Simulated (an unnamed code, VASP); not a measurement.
One calculation of HfC, two programs

```
Hf C
1.0
     0.00000    2.32500    2.32500
     2.32500    0.00000    2.32500
     2.32500    2.32500    0.00000
Hf C
1 1
Direct
  0.50000 0.50000 0.50000
  0.00000 0.00000 0.00000
```

Alike in both runs: functional revPBE; k mesh 6 × 6 × 6; occupations fermi-dirac, width 0.05 eV; no spin polarisation.

|  | VASP | unnamed code |
| --- | --- | --- |
| version | VASP 6.6.1 | unnamed code |
| potentials or method | VASP PAW PBE potentials, release 64 (Hf_pv, C) | unnamed-code PAW |
| plane-wave cutoff (eV) | 520 | 420 |
| valence electrons in the cell | 14 | 30 |
| task | single point | projected density of states |

VASP gave:

* gap on the k mesh at the Fermi level (eV): none
* pressure (GPa): 2.5

**Question.** Estimate the unnamed code's values.

**Answer.** gap on the k mesh at the Fermi level (eV): none; pressure (GPa): 3.3.

VASP's potentials were made for PBE, not for revPBE. A gap of «none» marks a metal or a gap that the smearing closes. VASP's potentials hold 14 valence electrons a cell and the unnamed code's 30, so a difference there can come from the potentials and not from the codes.

The k mesh is coarse, so the values compare programs but aren't converged. Spin-orbit coupling is off throughout.

How long it took:

- unnamed code: 1.4 s of wall time on 2 threads of an Arm Neoverse V1, started by `dft run input.yaml --threads 2 --pin off --max-ram 5632MiB --backend cpu --events-out ev --progress --plain --runs-dir out`.

Each run was timed once on a host shared with other jobs, which can slow it. A run may also have computed things that aren't shown. The unnamed code was a development build.
